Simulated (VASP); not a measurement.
# Ga3BSb2 (P-3m1) in VASP: further runs, part 2 of 2

VASP 6.6.1. Earlier steps stand in the parts before.

## (4) Relaxation of cell and atoms, PBE

INCAR reads:

```
SYSTEM = Ga3BSb2
ALGO = Normal
EDIFF = 1E-6
EDIFFG = -0.04
ENCUT = 600
GGA = PE
IBRION = 2
ISIF = 3
ISMEAR = 0
LASPH = .TRUE.
LCHARG = .FALSE.
LREAL = .FALSE.
LWAVE = .FALSE.
NELM = 60
NSW = 90
PREC = Accurate
SIGMA = 0.1
```

KPOINTS reads:

```
k-points
0
G
  6 6 4
  0 0 0
```

POSCAR reads:

```
Ga3BSb2
1.0
    5.0912440800      0.0000000000      0.0000000000
   -2.5456220400      4.4091467100      0.0000000000
    0.0000000000      0.0000000000      6.0718647600
Ga B Sb
3 1 2
Direct
    0.3333333300      0.6666666700      0.7282968800
    0.6666666700      0.3333333300      0.2717031200
    0.0000000000      0.0000000000      0.0000000000
    0.0000000000      0.0000000000      0.5000000000
    0.3333333300      0.6666666700      0.2335130600
    0.6666666700      0.3333333300      0.7664869400
```

Potentials or basis: VASP PAW PBE potentials, release 64 (Ga_d, B, Sb).

Run with:

```bash
$ cat potpaw_PBE.64/Ga_d/POTCAR potpaw_PBE.64/B/POTCAR potpaw_PBE.64/Sb/POTCAR > POTCAR
$ mpirun -np 1 vasp_std > vasp.out
```

OUTCAR:

```text
SYSTEM = Ga3BSb2
   EDIFF = 1E-6
   EDIFFG = -0.04
   ENCUT = 600
   GGA = PE
   IBRION = 2
   ISIF = 3
   ISMEAR = 0
   LASPH = .TRUE.
   LREAL = .FALSE.
   NELM = 60
   NSW = 90
   PREC = Accurate

 ion  position               nearest neighbor table
   1  0.333  0.667  0.728-   6 2.95   6 2.95   6 2.95   5 3.00   5 3.07
   2  0.667  0.333  0.272-   5 2.95   5 2.95   5 2.95   6 3.00   6 3.07
   3  0.000  0.000  0.000-   5 3.26   6 3.26   5 3.26   6 3.26   6 3.26   5 3.26
   4  0.000  0.000  0.500-
   5  0.333  0.667  0.234-   2 2.95   2 2.95   2 2.95   1 3.00   1 3.07   3 3.26   3 3.26   3 3.26

   6  0.667  0.333  0.766-   1 2.95   1 2.95   1 2.95   2 3.00   2 3.07   3 3.26   3 3.26   3 3.26

  LATTYP: Found a hexagonal cell.
 ALAT       =     5.0912440800
 C/A-ratio  =     1.1926092453

  Lattice vectors:

 A1 = (   5.0912440800,   0.0000000000,   0.0000000000)
 A2 = (  -2.5456220400,   4.4091467100,   0.0000000000)
 A3 = (   0.0000000000,   0.0000000000,   6.0718647600)

Analysis of symmetry for initial positions (statically):
=====================================================================
 Subroutine PRICEL returns:
 Original cell was already a primitive cell.

 Routine SETGRP: Setting up the symmetry group for a
 hexagonal supercell.

 Subroutine GETGRP returns: Found 12 space group operations
 (whereof 12 operations were pure point group operations)
 out of a pool of 24 trial point group operations.

The static configuration has the point symmetry D_3d.

Analysis of symmetry for dynamics (positions and initial velocities):
=====================================================================
 Subroutine PRICEL returns:
 Original cell was already a primitive cell.

 Routine SETGRP: Setting up the symmetry group for a
 hexagonal supercell.

 Subroutine GETGRP returns: Found 12 space group operations
 (whereof 12 operations were pure point group operations)
 out of a pool of 24 trial point group operations.

The dynamic configuration has the point symmetry D_3d.
[... 129 lines left out ...]
  Thomas-Fermi vector in A             =   2.323495
   LORBIT       =      0    0 simple, 1 ext, 2 COOP (PROOUT), +10 PAW based schemes
   GGA     = PE    functional components
   LHFCALC =     F    Hartree Fock is set to
   AEXX    =    0.0000 exact exchange contribution
   IVDW    =     0    specifies the selected vdW correction
   LEPSILON=     F    determine dielectric tensor
   LRPA    =     F    only Hartree local field effects (RPA)
 conjugate gradient relaxation of ions
 non-spin polarized calculation
 Gauss-broadening in eV      SIGMA  =   0.10
  energy-cutoff  :      600.00
  volume of cell :      136.30
 maximum number of plane-waves:      4564
 NGX is ok and might be reduce to    42

--------------------------------------- Ionic step        1  -------------------------------------------

 number of electron      51.9999983 magnetization

 Free energy of the ion-electron system (eV)
  ---------------------------------------------------
  ext. energy  EPLUGINS =         0.00000000
  ---------------------------------------------------
  free energy    TOTEN  =       -19.51457352 eV

  energy without entropy =      -19.49918375  energy(sigma->0) =      -19.50687864

------------------------ aborting loop because EDIFF is reached ----------------------------------------

  FORCE on cell =-STRESS in cart. coord.  units (eV):
  Direction    XX          YY          ZZ          XY          YZ          ZX
  --------------------------------------------------------------------------------------
  -------------------------------------------------------------------------------------
  Total       -2.5504606     -2.5504606     -3.8006066     -0.0000000     -0.0000000      0.0000000
  in kB      -29.9797938    -29.9797938    -44.6748336     -0.0000000     -0.0000000      0.0000000
  external PRESSURE =     -34.8781404 kB  Pullay stress =       0.0000000 kB
[... 101 lines left out ...]
  FREE ENERGIE OF THE ION-ELECTRON SYSTEM (eV)
  ---------------------------------------------------
  free  energy   TOTEN  =       -19.6756390031 eV

  energy  without entropy=      -19.6555481175  energy(sigma->0) =      -19.66559356

[... ionic steps 4 to 20 ...]

--------------------------------------- Ionic step       21  -------------------------------------------

 number of electron      51.9999991 magnetization

------------------------ aborting loop because EDIFF is reached ----------------------------------------
[... 75 lines left out ...]
--------------------------------------- Ionic step       23  -------------------------------------------

 number of electron      51.9999985 magnetization

 Free energy of the ion-electron system (eV)
  ---------------------------------------------------
  ext. energy  EPLUGINS =         0.00000000
  ---------------------------------------------------
  free energy    TOTEN  =       -19.82924053 eV

  energy without entropy =      -19.82483090  energy(sigma->0) =      -19.82703571

 E-fermi :   6.4271     XC(G=0): -10.4862

 val. band max:        6.3770624267   @ k =   0.0000   0.0000   0.5000
 cond. band min:       6.5421777485   @ k =   0.1667   0.0000   0.2500
 fundamental gap:      0.1651153217
 Fermi energy:         6.4270904705

 k-point     1 :       0.0000    0.0000    0.0000
  band No.  band energies     occupation
      1      -8.6290      2.00000
      2      -8.5797      2.00000
      3      -8.5797      2.00000
      4      -8.5659      2.00000
      5      -8.5617      2.00000
      6      -8.5617      2.00000
[... 838 lines left out ...]
  FREE ENERGIE OF THE ION-ELECTRON SYSTEM (eV)
  ---------------------------------------------------
  free  energy   TOTEN  =       -19.8292405297 eV

  energy  without entropy=      -19.8248308961  energy(sigma->0) =      -19.82703571

 reached required accuracy - stopping structural energy minimisation
```

OSZICAR:

```text
N       E                     dE             d eps       ncg     rms          rms(c)
DAV:   1     0.382958289145E+03    0.38296E+03   -0.26116E+04  1527   0.251E+03
DAV:   2     0.272377639757E+02   -0.35572E+03   -0.35023E+03  1588   0.564E+02
DAV:   3    -0.173305828672E+02   -0.44568E+02   -0.43644E+02  1691   0.148E+02
DAV:   4    -0.195504181999E+02   -0.22198E+01   -0.21715E+01  1888   0.309E+01
[... 213 lines left out ...]
DAV:   3    -0.198293598909E+02    0.11661E-02   -0.36724E-03  2174   0.800E-01    0.542E-02
DAV:   4    -0.198292515530E+02    0.10834E-03   -0.40851E-04  1699   0.435E-01    0.152E-02
DAV:   5    -0.198292425492E+02    0.90038E-05   -0.86986E-05  2019   0.101E-01    0.818E-03
DAV:   6    -0.198292405722E+02    0.19770E-05   -0.81520E-06  1549   0.539E-02    0.310E-03
DAV:   7    -0.198292405297E+02    0.42568E-07   -0.16476E-06   957   0.208E-02
  23 F= -.19829241E+02 E0= -.19827036E+02  d E =-.202567E-02
```

CONTCAR:

```text
Ga3BSb2
   1.00000000000000
     5.0931817096923000   -0.0000000000000004   -0.0000000000000000
    -2.5465908548461500    4.4108247465376458   -0.0000000000000000
     0.0000000000000000   -0.0000000000000000    5.5451927193754482
  Ga              B               Sb
     3     1     2
Direct
     0.3333333300000021    0.6666666699999979    0.7669391392612019
     0.6666666699999979    0.3333333300000021    0.2330608607387981
     0.0000000000000000    0.0000000000000000    0.0000000000000000
     0.0000000000000000    0.0000000000000000    0.5000000000000000
     0.3333333300000021    0.6666666699999979    0.2758898719524089
     0.6666666699999979    0.3333333300000021    0.7241101280475912

  0.00000000E+00  0.00000000E+00  0.00000000E+00
  0.00000000E+00  0.00000000E+00  0.00000000E+00
  0.00000000E+00  0.00000000E+00  0.00000000E+00
  0.00000000E+00  0.00000000E+00  0.00000000E+00
  0.00000000E+00  0.00000000E+00  0.00000000E+00
  0.00000000E+00  0.00000000E+00  0.00000000E+00
```

Wall time 18 min (1 thread of Intel Xeon 6975P-C (Granite Rapids), shared host); peak memory 0.37 GiB.

What came out:

- Free energy: -19.8292 eV
- Relaxed volume: 20.76 Å³/atom
- Relaxed cell: a = 5.093 Å, b = 5.093 Å, c = 5.545 Å, α = 90.00°, β = 90.00°, γ = 120.00°
- Space group after relaxing (to 0.1 Å): P-3m1 (No. 164)
- Energy gained by relaxing: 52.4 meV/atom
- Ionic steps: 23
- Pressure after relaxing: 0.0 GPa
- Largest force after relaxing: 0.010 eV/Å

Forces on the atoms (eV/Å):
```
Ga   0.000  0.000  0.010
Ga   0.000  0.000 -0.010
Ga   0.000  0.000  0.000
B    0.000  0.000  0.000
Sb   0.000  0.000 -0.008
Sb   0.000  0.000  0.008
```

Step by step:
| step | energy change (eV) | largest force (eV/Å) | pressure (GPa) | volume (Å³) |
| --- | --- | --- | --- | --- |
| 1 | 0.0000 | 0.4168 | -3.49 | 136.30 |
| 2 | -0.1536 | 0.3316 | -0.49 | 126.77 |
| 3 | -0.1611 | 0.2987 | 0.45 | 124.40 |
| 4 | -0.1895 | 0.1230 | 0.35 | 124.48 |
| 5 | -0.2045 | 0.6456 | 0.54 | 124.58 |
| 6 | -0.2151 | 0.2974 | 0.31 | 124.55 |
| 7 | -0.2171 | 0.3700 | 0.36 | 124.56 |
| 8 | -0.2365 | 0.4409 | 0.10 | 125.24 |
| 9 | -0.2465 | 0.5405 | -0.08 | 126.02 |
| 10 | -0.2743 | 0.3259 | -0.26 | 126.33 |
| 11 | -0.2817 | 0.1404 | -0.29 | 126.56 |
| 12 | -0.2864 | 0.1096 | -0.09 | 125.89 |
| 13 | -0.2872 | 0.1419 | 0.06 | 125.46 |
| 14 | -0.2899 | 0.1102 | 0.22 | 125.33 |
| 15 | -0.2960 | 0.1316 | 0.22 | 124.94 |
| 16 | -0.2990 | 0.2488 | 0.50 | 124.17 |
| 17 | -0.3001 | 0.2402 | 0.40 | 124.23 |
| 18 | -0.3030 | 0.2176 | 0.35 | 124.39 |
| 19 | -0.3077 | 0.1745 | 0.16 | 124.71 |
| 20 | -0.3124 | 0.0965 | -0.29 | 125.36 |
| 21 | -0.3126 | 0.0789 | -0.40 | 125.53 |
| 22 | -0.3141 | 0.0436 | -0.19 | 125.05 |
| 23 | -0.3147 | 0.0097 | 0.01 | 124.57 |

Final structure:
```yaml
crystal:
  lattice:
    - [5.09318, 0.00000, 0.00000]
    - [-2.54659, 4.41082, 0.00000]
    - [0.00000, 0.00000, 5.54519]
  atoms:
    - { symbol: Ga, position: [0.33333, 0.66667, 0.76694] }
    - { symbol: Ga, position: [0.66667, 0.33333, 0.23306] }
    - { symbol: Ga, position: [0.00000, 0.00000, 0.00000] }
    - { symbol: B, position: [0.00000, 0.00000, 0.50000] }
    - { symbol: Sb, position: [0.33333, 0.66667, 0.27589] }
    - { symbol: Sb, position: [0.66667, 0.33333, 0.72411] }
```

Levels at points of the mesh, in eV from the Fermi level:
```
           k point  band 23  band 24  band 25  band 26  band 27  band 28  band 29  band 30
(0.00, 0.00, 0.00)    -2.41    -2.41    -1.16    -1.15    -0.70    -0.29     0.34     0.34
(0.50, 0.00, 0.00)    -4.23    -1.92    -1.57    -0.90     0.92     0.92     1.14     2.76
(0.00, 0.00, 0.50)    -2.23    -2.11    -2.11    -1.00    -1.00    -0.62    -0.62    -0.23
(0.50, 0.00, 0.50)    -3.44     0.38     0.69     1.06     1.80     1.84     2.36     2.43
```

Caveat: the highest band is partly filled, so the run has too few bands; spin-orbit coupling is left out, which moves the levels of the heavy elements.

## (5) Single point, PBE

This run uses another cell than the first one, of 20.07 Å³/atom.

INCAR reads:

```
SYSTEM = Ga3BSb2
PREC = Accurate ; ENCUT = 520
EDIFF = 1E-7 ; ISMEAR = 0
SIGMA = 0.1 ; LREAL = .False.
LASPH = .True. ; NELM = 60
ALGO = Normal ; ISIF = 2
LWAVE = .False. ; LCHARG = .False.
GGA = PE ; NBANDS = 35
```

KPOINTS reads:

```
Automatic mesh
0
Gamma
  12 12 8
  0 0 0
```

POSCAR reads:

```
Ga3BSb2
1.0
    3.5698412521      0.0000000000      0.0000000000
   -1.7849206261      3.0915732118      0.0000000000
    0.0000000000      0.0000000000     10.9110266441
Ga B Sb
3 1 2
Direct
    0.3333333333      0.6666666667      0.8324644459
    0.6666666667      0.3333333333      0.1675355541
    0.0000000000      0.0000000000      0.0000000000
    0.0000000000      0.0000000000      0.5000000000
    0.3333333333      0.6666666667      0.3729718713
    0.6666666667      0.3333333333      0.6270281287
```

Run with:

```bash
$ cat potpaw_PBE.64/Ga_d/POTCAR potpaw_PBE.64/B/POTCAR potpaw_PBE.64/Sb/POTCAR > POTCAR
$ mpirun -np 1 vasp_std > vasp.out
```

It took 4.9 min on 1 thread of Intel Xeon 6975P-C (Granite Rapids), shared host; peak memory 0.6 GiB.

Results (log left out):

| Item | Value |
| --- | --- |
| Free energy | -21.6367 eV |
| Pressure | 0.0 GPa |
| Largest force | 0.007 eV/Å |
| Band gap on the k mesh | zero (bands 26 and 27 overlap by 4.21 eV) |

Forces in eV/Å, atoms in the order of the input:
```
Ga   0.000  0.000 -0.007
Ga   0.000  0.000  0.007
Ga   0.000  0.000  0.000
B    0.000  0.000  0.000
Sb   0.000  0.000 -0.003
Sb   0.000  0.000  0.003
```

Levels at points of the mesh, in eV from the Fermi level:
```
           k point  band 24  band 25  band 26  band 27  band 28  band 29
(0.00, 0.00, 0.00)    -0.14     1.94     1.94     3.47     4.01     4.01
(0.50, 0.00, 0.00)    -2.59    -2.28    -1.75     0.71     0.82     1.06
(0.00, 0.00, 0.50)     1.94     1.94     2.21     2.56     4.17     4.17
(0.50, 0.00, 0.50)    -2.59    -1.20    -0.88     0.44     0.52     0.70
```

Caveat: spin-orbit coupling is left out, which moves the levels of the heavy elements.

## (6) Single point, PBE

This run uses another cell than the first one, of 20.07 Å³/atom.

INCAR reads:

```
ALGO     = Normal         # electronic algorithm
EDIFF    = 1E-6           # SCF threshold, eV
ENCUT    = 500            # plane-wave cutoff, eV
GGA      = PE             # functional
GGA_COMPAT= F            
ISIF     = 2              # what is computed and relaxed
ISMEAR   = 0              # smearing method
LASPH    = T              # aspherical terms in the spheres
LCHARG   = F              # write CHGCAR
LREAL    = F              # projectors in reciprocal space
LWAVE    = F              # write WAVECAR
NBANDS   = 35             # bands
NELM     = 120            # most SCF steps
PREC     = Accurate       # precision mode
SIGMA    = 0.1            # smearing width, eV
```

KPOINTS reads:

```
k-points
0
Gamma
  12 12 8
```

POSCAR is that of step 5.

Potentials or basis: VASP PAW PBE potentials, release 64 (Ga_d, B, Sb).

Run with:

```bash
$ cat potpaw_PBE.64/Ga_d/POTCAR potpaw_PBE.64/B/POTCAR potpaw_PBE.64/Sb/POTCAR > POTCAR
$ mpirun -np 1 vasp_std > vasp.out
```

Run time: 9.2 min. Hardware: 1 thread of Oxide Virtual Turin-like, shared host; peak memory 0.54 GiB.

Results (log left out):

| Item | Value |
| --- | --- |
| Free energy | -21.6364 eV |
| Pressure | 0.0 GPa |
| Largest force | 0.008 eV/Å |
| Band gap on the k mesh | zero (bands 26 and 27 overlap by 4.21 eV) |

Forces on the atoms (eV/Å):
```
Ga   0.000  0.000 -0.008
Ga   0.000  0.000  0.008
Ga   0.000  0.000  0.000
B    0.000  0.000  0.000
Sb   0.000  0.000 -0.003
Sb   0.000  0.000  0.003
```

Levels at points of the mesh, in eV from the Fermi level:
```tsv
k point	band 22	band 23	band 24	band 25	band 26	band 27	band 28	band 29	band 30	band 31
(0.00, 0.00, 0.00)	-0.24	-0.14	-0.14	1.94	1.94	3.47	4.01	4.01	4.12	4.84
(0.50, 0.00, 0.00)	-3.39	-2.99	-2.59	-2.28	-1.75	0.71	0.82	1.06	1.38	3.54
(0.00, 0.00, 0.50)	-0.14	-0.14	1.94	1.94	2.21	2.56	4.17	4.17	4.32	4.35
(0.50, 0.00, 0.50)	-4.70	-3.47	-2.59	-1.20	-0.88	0.44	0.52	0.70	2.20	2.39
```

Caveat: spin-orbit coupling is left out, which moves the levels of the heavy elements.

## (7) The runs side by side

```tsv
task	cell	k mesh	cutoff (eV)	gap on the mesh (eV)	pressure (GPa)	largest force (eV/Å)
single point	a = 5.091, b = 5.091, c = 6.072 Å, angles 90.0, 90.0, 120.0°, 6 atoms, atomic positions A	6 × 6 × 4	520	none	-3.5	0.42
single point	a = 5.110, b = 5.110, c = 5.523 Å, angles 90.0, 90.0, 120.0°, 6 atoms, atomic positions B	6 × 6 × 4	520	none	0.0	0.01
relaxation of cell and atoms	relaxed from a = 5.091, b = 5.091, c = 6.072 Å, angles 90.0, 90.0, 120.0°, 6 atoms, atomic positions A	6 × 6 × 4	600	-	0.0	0.01
single point	a = 3.570, b = 3.570, c = 10.911 Å, angles 90.0, 90.0, 120.0°, 6 atoms, atomic positions C	12 × 12 × 8	520	none	0.0	0.01
single point	a = 3.570, b = 3.570, c = 10.911 Å, angles 90.0, 90.0, 120.0°, 6 atoms, atomic positions C	12 × 12 × 8	500	none	0.0	0.01
```

Alike in all rows: level PBE; potentials or basis VASP PAW PBE potentials, release 64 (Ga_d, B, Sb); no spin polarisation; smearing gaussian 0.1 eV.

Caveats: spin-orbit coupling is left out, which moves the levels of the heavy elements; the cell stands under tension (at least some runs); the highest band is partly filled, so the run has too few bands (at least some runs).

Total energies depend on the potentials used, so only differences within one code and one set of settings carry meaning.

The gap in the log of VASP goes by the Fermi energy; the results here count the filled bands.